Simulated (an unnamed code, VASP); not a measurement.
Two plane-wave programs on H

```
CELL_PARAMETERS angstrom
2.69742 -2.63925 0.00000
2.69742 2.63925 0.00000
0.00000 0.00000 3.91787
ATOMIC_POSITIONS crystal
H 0.95330 0.04670 0.06851
H 0.45330 0.54670 0.43149
H 0.54670 0.45330 0.56851
H 0.04670 0.95330 0.93149
```

Alike in both runs: task single point; functional PBEsol; k mesh 8 × 8 × 6; occupations gaussian, width 0.05 eV; no spin polarisation.

```csv
,VASP,unnamed code
version,VASP 6.6.1,unnamed code
potentials or method,"VASP PAW PBE potentials, release 64 (H)","scalar-relativistic, plane waves, PAW"
plane-wave cutoff (eV),500,420
valence electrons in the cell,4,4
```

```tsv
	VASP	unnamed code	unnamed code less VASP
gap on the k mesh at the Fermi level (eV)	9.31	9.31	+0.003
least direct gap on the mesh (eV)	9.83	9.83	+0.003
pressure (GPa)	1.4	1.6	+0.21
traceless stress, the component that is largest in VASP (GPa)	-1.51	-1.53	-0.016
rms of the force components (eV/Å)	0.644	0.642	-0.0015
```

VASP's potentials were made for PBE, not for PBEsol. Atom by atom the forces differ by 0.001 eV/Å (rms over components).

Cost of the runs:

|  | VASP | unnamed code |
| --- | --- | --- |
| wall time | not given | 0.9 s |
| run on | 1 core | 1 thread |
| processor | Intel Xeon 8481C | not recorded |
| launch command | `mpirun -np 1 vasp_std > vasp.out` | `dft run input.yaml --threads 1 --pin off --max-ram 1228MiB --backend cpu --events-out ev --progress --plain --runs-dir out` |

Each run was timed once on a shared host, so it is rough. A time includes anything else that the run computed. The unnamed code was a development build.
